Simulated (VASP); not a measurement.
**Bi: single point with r2SCAN**

Bi:

```
Bi
1.0
     0.00000    2.53482    2.53482
     2.53482    0.00000    2.53482
     2.53482    2.53482    0.00000
Bi
1
Direct
  0.00000 0.00000 0.00000
```

This isn't the form of Bi at room conditions, which is rhombohedral.

```json
{
 "Program": "VASP 6.6.1",
 "Task": "single point",
 "Functional": "r2SCAN",
 "Potentials or basis": "VASP PAW PBE potentials, release 64 (Bi_d)",
 "Cutoff": "550 eV",
 "k mesh": "11 × 11 × 11",
 "Occupations": "gaussian, width 0.1888 eV",
 "Spin": "no spin polarisation",
 "Dipole correction": "no",
 "Further INCAR settings": "ALGO = Normal; EDIFF = 1e-06; NBANDS = 14"
}
```

```json
{
  "Pressure": "-1.9 GPa",
  "Band gap on the k mesh": "zero (an odd number of electrons rules out a gap without spin polarisation)"
}
```

Levels at points of the mesh, in eV from the Fermi level:
```csv
k point,band 4,band 5,band 6,band 7,band 8,band 9,band 10,band 11
"(0.00, 0.00, 0.00)",-23.74,-23.74,-13.93,4.84,4.84,4.84,9.21,9.77
```

Run time: 85 s on 1 thread of Intel Xeon 8481C (shared host), peak memory 0.18 GiB.

Caveat: the PAW data sets were made with another functional, which shifts forces and pressure a little; spin-orbit coupling is left out, which moves the levels of the heavy elements.
